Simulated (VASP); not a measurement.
Crystal: Al.

```
Al
1.0
     0.00000    2.02481    2.02481
     2.02481    0.00000    2.02481
     2.02481    2.02481    0.00000
Al
1
Direct
  0.00000 0.00000 0.00000
```

```yaml
Program: VASP 6.6.1
Task: relaxation of cell and atoms
Functional: r2SCAN
Potentials_or_basis: VASP PAW PBE potentials, release 64 (Al)
Cutoff: 600 eV
k_mesh: 24 × 24 × 24
Occupations: fermi-dirac, width 0.1 eV
Spin: no spin polarisation
```

At the start: pressure -3.8 GPa; volume 16.60 Å³/atom.

Where does the relaxation end?

Over 17 steps the energy falls by 9.4 meV/atom and the volume is 15.86 Å³/atom (-4.5 %); space group Fm-3m (No. 225, to 0.1 Å) before and after.

The path:
```
step  energy change (eV)  largest force (eV/Å)  pressure (GPa)  volume (Å³)
   1              0.0000                0.0000           -3.83        16.60
   2             -0.0087                0.0000            1.17        15.67
   3             -0.0094                0.0000            0.04        15.85
   4             -0.0094                0.0000           -0.05        15.87
   5             -0.0094                0.0000           -0.05        15.87
   6             -0.0094                0.0000           -0.05        15.87
   7             -0.0094                0.0000           -0.05        15.87
   8             -0.0094                0.0000           -0.05        15.87
   9             -0.0094                0.0000           -0.05        15.87
  10             -0.0094                0.0000           -0.05        15.87
  11             -0.0094                0.0000           -0.05        15.87
  12             -0.0094                0.0000           -0.05        15.87
  13             -0.0094                0.0000           -0.04        15.87
  14             -0.0094                0.0000           -0.04        15.87
  15             -0.0094                0.0000           -0.04        15.87
  16             -0.0094                0.0000           -0.02        15.86
  17             -0.0094                0.0000            0.02        15.86
```

Final structure:
```
Al
1.0
     0.00000    1.99404    1.99404
     1.99404    0.00000    1.99404
     1.99404    1.99404    0.00000
Al
1
Direct
  0.00000 0.00000 0.00000
```

Caveat: the PAW data sets were made with another functional, which shifts forces and pressure a little.

Run time: the r2SCAN cell relaxation behind this took 8.1 min (wall time) on one MPI rank of AMD EPYC 9R45 (Zen 5). Command: `mpirun -np 1 vasp_std > vasp.out`. The host was shared with other jobs, which can slow a run.
